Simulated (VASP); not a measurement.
Here is a VASP 6.6.1 calculation.

INCAR

```
PREC = Accurate
ENCUT = 400
EDIFF = 1E-6
ISMEAR = 0
SIGMA = 0.05
LREAL = F
LASPH = T
NELM = 120
ALGO = Normal
ISIF = 2
LWAVE = F
LCHARG = F
LDIPOL = T
IDIPOL = 3
DIPOL = 0.5 0.5 0.280
GGA = PE
IVDW = 12
NBANDS = 18
GGA_COMPAT = F
NELMDL = -8
```

The input KPOINTS:

```
Automatic mesh
0
Gamma
  6 6 1
```

Contents of POSCAR:

```
GaSbH2
1.0
    4.3491655207      0.0000000000      0.0000000000
   -2.1745827604      3.7664878262      0.0000000000
    0.0000000000      0.0000000000     18.7051453226
Ga Sb H
1 1 2
Direct
    0.3333333333      0.6666666667      0.2515428371
    0.6666666667      0.3333333333      0.2138449037
    0.1208021958      0.5604015796      0.3269231656
   -0.1208021958      0.4395984204      0.3269231656
```

Potentials or basis: VASP PAW PBE potentials, release 64 (Ga_d, Sb, H).

Command:

```bash
$ cat potpaw_PBE.64/Ga_d/POTCAR potpaw_PBE.64/Sb/POTCAR potpaw_PBE.64/H/POTCAR > POTCAR
$ mpirun -np 1 vasp_std > vasp.out
```

Task: Predict the band gap on the k mesh.

Result: 0.11 eV (least direct gap 0.48 eV).

Task: Predict the dispersion energy per atom.

Result: -0.098 eV.

Forces on the atoms (eV/Å):
```
Ga   1.089  0.629 -1.114
Sb  -1.219 -0.704 -1.274
H   -0.617 -0.356  2.416
H    0.747  0.431 -0.028
```

Caveat: spin-orbit coupling is left out, which moves the levels of the heavy elements.

Run time: the PBE+D3(BJ) single point behind this (4 atoms in its input) took 56 s (wall time) on one MPI rank of Intel Xeon (Emerald Rapids). The host was shared with other jobs, which can slow a run.
